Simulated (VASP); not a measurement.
Input of a VASP 6.6.1 run:

Contents of INCAR:

```
PREC = Accurate ; ENCUT = 750
EDIFF = 1E-6 ; ISMEAR = 0
SIGMA = 0.05 ; LREAL = False
LASPH = True ; NELM = 120
ALGO = Normal ; ISIF = 2
LWAVE = False ; LCHARG = False
GGA = PS ; NBANDS = 12
GGA_COMPAT = False
```

KPOINTS

```
Automatic mesh
0
Gamma
  8 8 8
```

POSCAR

```
LiBr
1.0
    0.0000000000      2.5932269473      2.5932269473
    2.5932269473      0.0000000000      2.5932269473
    2.5932269473      2.5932269473      0.0000000000
Li Br
1 1
Direct
    0.0000000000      0.0000000000      0.0000000000
    0.5000000000      0.5000000000      0.5000000000
```

Potentials or basis: VASP PAW PBE potentials, release 64 (Li_sv, Br).

Command:

```console
$ cat potpaw_PBE.64/Li_sv/POTCAR potpaw_PBE.64/Br/POTCAR > POTCAR
$ mpirun -np 1 vasp_std > vasp.out
```

Task: Predict the band gap on the k mesh.

Result: 5.52 eV (least direct gap 5.65 eV).

Task: Estimate the pressure.

Result: 4.8 GPa.

Caveat: the cell stands under pressure; the PAW data sets were made with another functional, which shifts forces and pressure a little. A k mesh can miss the band edges.

The PBEsol single point behind this (2 atoms in its input) took 10 s (wall time) on one MPI rank of Intel Xeon Platinum 8488C (Sapphire Rapids). The host was shared, so the time is rough.
